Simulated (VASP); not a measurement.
# MoS2 (R3m) in VASP: electric field gradients with PBEsol

Aim: the electric field gradients of MoS2 with PBEsol.

Program: VASP 6.6.1. These are calculated values, not measurements. Logs are shortened: lines on timing, memory, paths and dates and some standing lists are left out, and cuts for length are marked.

## (1) The cell of the first run

The structure is trigonal, space group R3m (No. 160). The conventional cell has a = 3.163 Å, b = 3.163 Å, c = 17.819 Å, α = 90.00°, β = 90.00°, γ = 120.00°. Mo (site symmetry 3m) has 6 S at 2.34 Å and 6 Mo at 3.16 Å within 3.2 Å. S (site symmetry 3m) has 3 Mo at 2.34 Å and 7 S at 2.91 to 3.16 Å within 3.2 Å. S (site symmetry 3m) has 3 Mo at 2.34 Å and 7 S at 2.91 to 3.16 Å within 3.2 Å.

## (2) Electric field gradients, PBEsol (zz strain of -3 %)

Contents of INCAR:

```
SYSTEM = MoS2
PREC = Accurate
ENCUT = 520
EDIFF = 1E-8
ISMEAR = -1
SIGMA = 0.05
LREAL = .FALSE.
LASPH = .TRUE.
NELM = 100
ALGO = Normal
ISIF = 2
LWAVE = .FALSE.
LCHARG = .FALSE.
GGA = PS
LEFG = .TRUE.
NBANDS = 20
```

Contents of KPOINTS:

```
regular mesh
0
G
  13 13 13
  0 0 0
```

Contents of POSCAR:

```
MoS2
1.0
    1.5815003568      0.9130796567      5.9396301000
   -1.5815003568      0.9130796567      5.9396301000
    0.0000000000     -1.8261593134      5.9396301000
Mo S
1 2
Direct
    0.0000000000      0.0000000000      0.0000000000
    0.7484000000      0.7484000000      0.7484000000
    0.5849000000      0.5849000000      0.5849000000
```

Potentials or basis: VASP PAW PBE potentials, release 64 (Mo_sv, S).

The run is started by

```bash
$ cat potpaw_PBE.64/Mo_sv/POTCAR potpaw_PBE.64/S/POTCAR > POTCAR
$ mpirun -np 1 vasp_std > vasp.out
```

OUTCAR:

```text
SYSTEM = MoS2
   PREC = Accurate
   ENCUT = 520
   EDIFF = 1E-8
   ISMEAR = -1
   LREAL = .FALSE.
   LASPH = .TRUE.
   NELM = 100
   ISIF = 2
   GGA = PS

 ion  position               nearest neighbor table
   1  0.000  0.000  0.000-   2 2.34   2 2.34   2 2.34   3 2.34   3 2.34   3 2.34
   2  0.748  0.748  0.748-   1 2.34   1 2.34   1 2.34
   3  0.585  0.585  0.585-   1 2.34   1 2.34   1 2.34

  LATTYP: Found a trigonal (rhomboedric) cell.
 ALAT       =     6.2140215290
 COS(alpha) =     0.8704542777

  Lattice vectors:

 A1 = (   1.5815003568,   0.9130796567,   5.9396301000)
 A2 = (  -1.5815003568,   0.9130796567,   5.9396301000)
 A3 = (   0.0000000000,  -1.8261593134,   5.9396301000)

Analysis of symmetry for initial positions (statically):
=====================================================================
 Subroutine PRICEL returns:
 Original cell was already a primitive cell.

 Routine SETGRP: Setting up the symmetry group for a
 trigonal (rhombohedral) supercell.

 Subroutine GETGRP returns: Found  6 space group operations
 (whereof  6 operations were pure point group operations)
 out of a pool of 12 trial point group operations.

The static configuration has the point symmetry C_3v.

Analysis of symmetry for dynamics (positions and initial velocities):
=====================================================================
 Subroutine PRICEL returns:
 Original cell was already a primitive cell.

 Routine SETGRP: Setting up the symmetry group for a
 trigonal (rhombohedral) supercell.

 Subroutine GETGRP returns: Found  6 space group operations
 (whereof  6 operations were pure point group operations)
 out of a pool of 12 trial point group operations.

The dynamic configuration has the point symmetry C_3v.

 Subroutine INISYM returns: Found  6 space group operations
 (whereof  6 operations are pure point group operations),
 and found     1 'primitive' translations

----------------------------------------------------------------------------------------

                                     Primitive cell

  volume of cell :      51.4622

  direct lattice vectors                    reciprocal lattice vectors
     1.581500357  0.913079657  5.939630100     0.316155477  0.182532450  0.056120218
    -1.581500357  0.913079657  5.939630100    -0.316155477  0.182532450  0.056120218
     0.000000000 -1.826159313  5.939630100     0.000000000 -0.365064900  0.056120218

  length of vectors
     6.214021529  6.214021529  6.214021529     0.369353299  0.369353299  0.369353299

  position of ions in fractional coordinates (direct lattice)
     0.000000000  0.000000000  0.000000000
     0.748400000  0.748400000  0.748400000
     0.584900000  0.584900000  0.584900000

  ion indices of the primitive-cell ions
   primitive index   ion index
                 1           1
                 2           2
                 3           3

----------------------------------------------------------------------------------------

 KPOINTS: regular mesh

Automatic generation of k-mesh.
 Grid dimensions read from file:
 generate k-points for:   13   13   13

 Generating k-lattice:

  Cartesian coordinates                     Fractional coordinates (reciprocal lattice)
     0.024319652  0.014040958  0.004316940     0.076923077  0.000000000  0.000000000
    -0.024319652  0.014040958  0.004316940     0.000000000  0.076923077  0.000000000
     0.000000000 -0.028081915  0.004316940     0.000000000  0.000000000  0.076923077

  Length of vectors
     0.028411792  0.028411792  0.028411792

  Shift w.r.t. Gamma in fractional coordinates (k-lattice)
     0.000000000  0.000000000  0.000000000

 Subroutine IBZKPT returns following result:
 ===========================================

 Found    231 irreducible k-points:

 Following reciprocal coordinates:
            Coordinates               Weight
  0.000000  0.000000  0.000000      1.000000
  0.076923 -0.000000  0.000000      6.000000
  0.153846  0.000000  0.000000      6.000000
  0.230769  0.000000  0.000000      6.000000
  0.307692  0.000000  0.000000      6.000000
  0.384615  0.000000  0.000000      6.000000
[... 16 lines left out ...]
  0.384615  0.153846  0.000000     12.000000
  0.461538  0.153846 -0.000000     12.000000
 [... further k-points ...]
   k-points           NKPTS =    231   k-points in BZ     NKDIM =    231   number of bands    NBANDS=     20
   number of dos      NEDOS =    301   number of ions     NIONS =      3
   total plane-waves  NPLWV = 110592
   dimension x,y,z NGX =    48 NGY =   48 NGZ =   48
   dimension x,y,z NGXF=    96 NGYF=   96 NGZF=   96
   ions per type =               1   2
   NGX,Y,Z   is equivalent  to a cutoff of  12.84, 12.84, 12.84 a.u.
   NGXF,Y,Z  is equivalent  to a cutoff of  25.68, 25.68, 25.68 a.u.
 SYSTEM =  MoS2
   PREC   = accura    normal or accurate (medium, high low for compatibility)
   ISTART =      0    job   : 0-new  1-cont  2-samecut
   ICHARG =      2    charge: 1-file 2-atom 10-const
   ISPIN  =      1    spin polarized calculation?
   LNONCOLLINEAR =      F non collinear calculations
   LSORBIT =      F    spin-orbit coupling
   LASPH  =      T    aspherical Exc in radial PAW
   ENCUT  =  520.0 eV  38.22 Ry    6.18 a.u.  11.55 11.55 11.55*2*pi/ulx,y,z
   NELM   =    100;   NELMIN=  2; NELMDL= -5     # of ELM steps
   EDIFF  = 0.1E-07   stopping-criterion for ELM
   LREAL  =      F    real-space projection
   EDIFFG = 0.1E-06   stopping-criterion for IOM
   NSW    =      0    number of steps for IOM
   IBRION =     -1    ionic relax: 0-MD 1-quasi-New 2-CG
   NFREE  =      0    steps in history (QN), initial steepest desc. (CG)
   ISIF   =      2    stress and relaxation
   ISYM   =      2    0-nonsym 1-usesym 2-fastsym
   POTIM  = 0.5000    time-step for ionic-motion
   TEBEG  =    0.0;   TEEND  =   0.0 temperature during run
   PSTRESS=    0.0 pullay stress
   NELECT =      26.0000    total number of electrons
   NUPDOWN=      -1.0000    fix difference up-down
   EMIN   =  10.00;   EMAX   =-10.00  energy-range for DOS
   EFERMI =   0.00;   METHOD = LEGACY
   ISMEAR =    -1;   SIGMA  =   0.05  broadening in eV -4-tet -1-fermi 0-gaus
   EFERMI_NEDOS =   21; number of points for ismear=-14 and -15
   IALGO  =     38    algorithm
   IMIX   =      4    mixing-type and parameters
     AMIX     =   0.40;   BMIX     =  1.00
     AMIX_MAG =   1.60;   BMIX_MAG =  1.00
  volume/ion in A,a.u.               =      17.15       115.76
  Fermi-wavevector in a.u.,A,eV,Ry     =   1.303876  2.463969 23.131177  1.700094
  Thomas-Fermi vector in A             =   2.434849
   LORBIT       =      0    0 simple, 1 ext, 2 COOP (PROOUT), +10 PAW based schemes
   GGA     = PS    functional components
   LHFCALC =     F    Hartree Fock is set to
   AEXX    =    0.0000 exact exchange contribution
   IVDW    =     0    specifies the selected vdW correction
   LEPSILON=     F    determine dielectric tensor
   LRPA    =     F    only Hartree local field effects (RPA)
 non-spin polarized calculation
  energy-cutoff  :      520.00
  volume of cell :       51.46
 maximum number of plane-waves:      1407
   NGX = 23   NGY = 23   NGZ = 23

 number of electron      25.9999999 magnetization

 Free energy of the ion-electron system (eV)
  ---------------------------------------------------
  ext. energy  EPLUGINS =         0.00000000
  ---------------------------------------------------
  free energy    TOTEN  =       -23.25670539 eV

  energy without entropy =      -23.25647285  energy(sigma->0) =      -23.25658912

 E-fermi :   8.4672     XC(G=0): -11.1344

 val. band max:        8.3911054014   @ k =   0.4615   0.4615   0.4615
 cond. band min:       8.7071447195   @ k =  -0.3077   0.3077   0.0000
 fundamental gap:      0.3160393181
 Fermi energy:         8.4671877175

 k-point     1 :       0.0000    0.0000    0.0000
  band No.  band energies     occupation
      1     -53.4597      2.00000
      2     -27.6882      2.00000
      3     -27.4795      2.00000
      4     -27.4795      2.00000
      5      -7.4306      2.00000
      6      -5.3113      2.00000
[... 12 lines left out ...]
     19      16.0733      0.00000
     20      16.6036      0.00000

 k-point     2 :       0.0769   -0.0000    0.0000
  band No.  band energies     occupation
      1     -53.4572      2.00000
      2     -27.6830      2.00000
      3     -27.5053      2.00000
      4     -27.4853      2.00000
      5      -7.3344      2.00000
      6      -5.2933      2.00000
[... 12 lines left out ...]
     19      16.4531      0.00000
     20      16.6896      0.00000

 k-point     3 :       0.1538    0.0000    0.0000
  band No.  band energies     occupation
      1     -53.4502      2.00000
      2     -27.6686      2.00000
      3     -27.5762      2.00000
      4     -27.5011      2.00000
      5      -7.0592      2.00000
      6      -5.2416      2.00000
[... 12 lines left out ...]
     19      16.6180      0.00000
     20      17.1437      0.00000

 k-point     4 :       0.2308    0.0000    0.0000
  band No.  band energies     occupation
      1     -53.4404      2.00000
      2     -27.6749      2.00000
      3     -27.6484      2.00000
      4     -27.5234      2.00000
      5      -6.6453      2.00000
      6      -5.1632      2.00000
[... 12 lines left out ...]
     19      16.4036      0.00000
     20      17.0398      0.00000

 k-point     5 :       0.3077    0.0000    0.0000
  band No.  band energies     occupation
      1     -53.4300      2.00000
      2     -27.7779      2.00000
      3     -27.6267      2.00000
      4     -27.5470      2.00000
      5      -6.1622      2.00000
      6      -5.0724      2.00000
[... 12 lines left out ...]
     19      15.6593      0.00000
     20      16.3104      0.00000
[... 353 lines left out ...]
      6      -5.2324      2.00000
[... 12 lines left out ...]
     19      16.7466      0.00000
     20      16.8760      0.00000

 k-point    22 :       0.3077    0.1538    0.0000
  band No.  band energies     occupation
      1     -53.4354      2.00000
      2     -27.7097      2.00000
      3     -27.6379      2.00000
      4     -27.5505      2.00000
      5      -6.3929      2.00000
      6      -5.1592      2.00000
[... 12 lines left out ...]
     19      16.5933      0.00000
     20      16.9715      0.00000

 k-point    23 :       0.3846    0.1538    0.0000
  band No.  band energies     occupation
      1     -53.4261      2.00000
      2     -27.7857      2.00000
      3     -27.6188      2.00000
      4     -27.5866      2.00000
      5      -5.9462      2.00000
      6      -5.0639      2.00000
[... 12 lines left out ...]
     19      16.1170      0.00000
     20      16.8053      0.00000

 k-point    24 :       0.4615    0.1538   -0.0000
  band No.  band energies     occupation
      1     -53.4184      2.00000
      2     -27.8469      2.00000
      3     -27.6175      2.00000
      4     -27.6028      2.00000
      5      -5.5414      2.00000
      6      -4.9694      2.00000
[... 12 lines left out ...]
     19      15.9863      0.00000
     20      16.6373      0.00000

 [... further k-points ...]
[... 5 lines left out ...]
  --------------------------------------------------------------------------------------
  -------------------------------------------------------------------------------------
  Total        1.7634061      1.7634061      6.1119859      0.0000000      0.0000000      0.0000000
  in kB       54.9002492     54.9002492    190.2848965      0.0000000      0.0000000      0.0000000
  external PRESSURE =     100.0284650 kB  Pullay stress =       0.0000000 kB

 VOLUME and BASIS-vectors are now :
 -----------------------------------------------------------------------------
  energy-cutoff  :      520.00
  volume of cell :       51.46
      direct lattice vectors                 reciprocal lattice vectors
     1.581500357  0.913079657  5.939630100     0.316155477  0.182532450  0.056120218
    -1.581500357  0.913079657  5.939630100    -0.316155477  0.182532450  0.056120218
     0.000000000 -1.826159313  5.939630100     0.000000000 -0.365064900  0.056120218

 POSITION                                       TOTAL-FORCE (eV/Angst)
 -----------------------------------------------------------------------------------
      0.00000      0.00000      0.00000         0.000000     -0.000000     -0.004513
      0.00000      0.00000     13.33566         0.000000      0.000000      2.031040
      0.00000      0.00000     10.42227         0.000000     -0.000000     -2.026526
 -----------------------------------------------------------------------------------
    total drift:                                0.000000      0.000000      0.000031

  FREE ENERGIE OF THE ION-ELECTRON SYSTEM (eV)
  ---------------------------------------------------
  free  energy   TOTEN  =       -23.2567053903 eV

  energy  without entropy=      -23.2564728475  energy(sigma->0) =      -23.25658912

 Electric field gradients (V/A^2)
---------------------------------------------------------------------
 ion       V_xx      V_yy      V_zz      V_xy      V_xz      V_yz
---------------------------------------------------------------------
   1      52.905    52.905  -105.811     0.000    -0.000    -0.000
   2      34.480    34.480   -68.959     0.000    -0.000    -0.000
   3      33.556    33.556   -67.112     0.000     0.000     0.000
---------------------------------------------------------------------

 Electric field gradients after diagonalization (V/A^2)
 (convention: |V_zz| > |V_xx| > |V_yy|)
----------------------------------------------------------------------
 ion       V_xx      V_yy      V_zz     asymmetry (V_yy - V_xx)/ V_zz
----------------------------------------------------------------------
   1      52.905    52.905  -105.811       0.000
   2      34.480    34.480   -68.959       0.000
   3      33.556    33.556   -67.112       0.000
----------------------------------------------------------------------

           NMR quadrupolar parameters

 Cq : quadrupolar parameter    Cq=e*Q*V_zz/h
 eta: asymmetry parameters     (V_yy - V_xx)/ V_zz
 Q  : nuclear electric quadrupole moment in mb (millibarn)
----------------------------------------------------------------------
 ion       Cq(MHz)       eta       Q (mb)
----------------------------------------------------------------------
   1      -0.256       0.000       1.000
   2      -0.167       0.000       1.000
   3      -0.162       0.000       1.000
----------------------------------------------------------------------
```

Wall time 9 min (1 thread of AMD EPYC 9R45 (Zen 5), shared host); peak memory 0.43 GiB.

What came out:

| Item | Value |
| --- | --- |
| Free energy | -23.2567 eV |
| Pressure | 10.0 GPa |
| Largest force | 2.031 eV/Å |
| Band gap on the k mesh | 0.32 eV (least direct gap 1.74 eV) |
| Largest electric field gradient by atom | Mo -105.8; S -69.0, -67.1 V/Å² |

Forces on the atoms (eV/Å):
```
Mo   0.000  0.000 -0.005
S    0.000  0.000  2.031
S    0.000  0.000 -2.027
```

Levels at points of the mesh, in eV from the valence-band top:
| k point | band 9 | band 10 | band 11 | band 12 | band 13 | band 14 | band 15 | band 16 | band 17 | band 18 |
| --- | --- | --- | --- | --- | --- | --- | --- | --- | --- | --- |
| (0.00, 0.00, 0.00) | -4.43 | -3.13 | -3.13 | -1.32 | -1.26 | 1.64 | 1.64 | 2.34 | 2.34 | 4.84 |

Electric field gradients, principal values (V/Å²):
```csv
atom,least,middle,greatest (by size)
1 Mo,52.905,52.905,-105.811
2 S,34.480,34.480,-68.959
3 S,33.556,33.556,-67.112
```

Caveat: the cell differs from its parent crystal (zz strain of -3 %); the stress differs along the axes, from 5 to 19 GPa; without QUAD_EFG the Cq values of the log hold for a quadrupole moment of 1 mb, not for the nuclei; the PAW data sets were made with another functional, which shifts forces and pressure a little. A k mesh can miss the band edges.
